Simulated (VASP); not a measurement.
Be6S:

```xyz
7
Lattice="4.5511 0.0000 0.0000 -2.2756 3.9414 0.0000 0.0000 0.0000 4.2175" Properties=species:S:1:pos:R:3 pbc="T T T"
Be    1.5220    2.6362    1.0996
Be   -1.5220    2.6362    3.1178
Be    3.0441    0.0000    3.1178
Be    0.7535    1.3051    3.1178
Be   -0.7535    1.3051    1.0996
Be    1.5071    0.0000    1.0996
S     0.0000    0.0000    0.0000
```

The cell was generated, and may not be a known phase.

| Item | Value |
| --- | --- |
| Program | VASP 6.6.1 |
| Task | relaxation of cell and atoms |
| Functional | PBE |
| Potentials or basis | VASP PAW PBE potentials, release 64 (Be, S) |
| Cutoff | 600 eV |
| k mesh | 4 × 4 × 4 |
| Occupations | gaussian, width 0.2 eV |
| Spin | no spin polarisation |

At the start: pressure 10.1 GPa; volume 10.81 Å³/atom.

Task: Where does the relaxation end?

Result: Over 28 steps the energy falls by 665.3 meV/atom and the volume is 10.31 Å³/atom (-4.6 %); space group P-31m (No. 162, to 0.1 Å) before and after.

Step by step:
```csv
step,energy change (eV),largest force (eV/Å),pressure (GPa),volume (Å³)
1,0.0000,3.1600,10.05,75.65
2,-1.6253,0.6462,-6.49,83.32
3,-1.6444,0.4411,-7.69,84.42
4,-1.9578,0.1549,-3.25,78.34
5,-2.0175,0.1122,0.18,75.01
6,-2.1669,0.2127,1.53,73.52
7,-2.6901,0.9761,7.10,68.63
8,-1.8338,2.2503,35.28,57.35
9,-2.9547,1.3547,11.72,65.49
10,-2.9180,1.6001,17.13,62.99
11,-2.9561,1.5163,15.19,63.81
12,-2.9830,1.5376,15.36,63.73
13,-3.0470,1.5969,15.98,63.49
14,-3.0935,1.6965,17.81,62.94
15,-3.1885,1.6591,16.72,63.38
16,-3.4488,1.5448,13.62,64.72
17,-3.8606,1.2968,8.24,67.45
18,-4.2953,0.7631,-0.08,73.07
19,-4.3262,0.6036,-2.19,74.86
20,-4.3869,0.5527,-1.99,74.45
21,-4.5280,0.4133,-1.07,73.19
22,-4.5799,0.5273,2.28,70.61
23,-4.6013,0.4023,0.58,71.64
24,-4.6022,0.4165,0.81,71.47
25,-4.6351,0.2790,0.63,71.63
26,-4.6530,0.0478,0.58,71.84
27,-4.6531,0.0578,0.57,71.83
28,-4.6572,0.0250,0.10,72.19
```

Final structure:
```cif
data_structure
_symmetry_space_group_name_H-M 'P 1'
_symmetry_Int_Tables_number 1
_cell_length_a 3.9043
_cell_length_b 3.9043
_cell_length_c 5.4687
_cell_angle_alpha 90.000
_cell_angle_beta 90.000
_cell_angle_gamma 120.000
_cell_volume 72.19
loop_
_atom_site_label
_atom_site_type_symbol
_atom_site_fract_x
_atom_site_fract_y
_atom_site_fract_z
_atom_site_occupancy
Be1 Be 0.66568 0.66568 0.33643 1
Be2 Be 0.00000 0.66568 0.66357 1
Be3 Be 0.66568 0.00000 0.66357 1
Be4 Be 0.33432 0.33432 0.66357 1
Be5 Be 0.00000 0.33432 0.33643 1
Be6 Be 0.33432 0.00000 0.33643 1
S1 S 0.00000 0.00000 0.00000 1
```

Caveat: the k points lie up to 0.46 Å⁻¹ apart in the final cell; a cell axis changed by over 15 % at a fixed basis, so the end point is rough.

Run time: the PBE cell relaxation behind this (7 atoms in its input) took 5 min on one MPI rank of Intel Xeon (Emerald Rapids). Command: `mpirun -np 1 vasp_std > vasp.out`. The host was shared with other jobs.
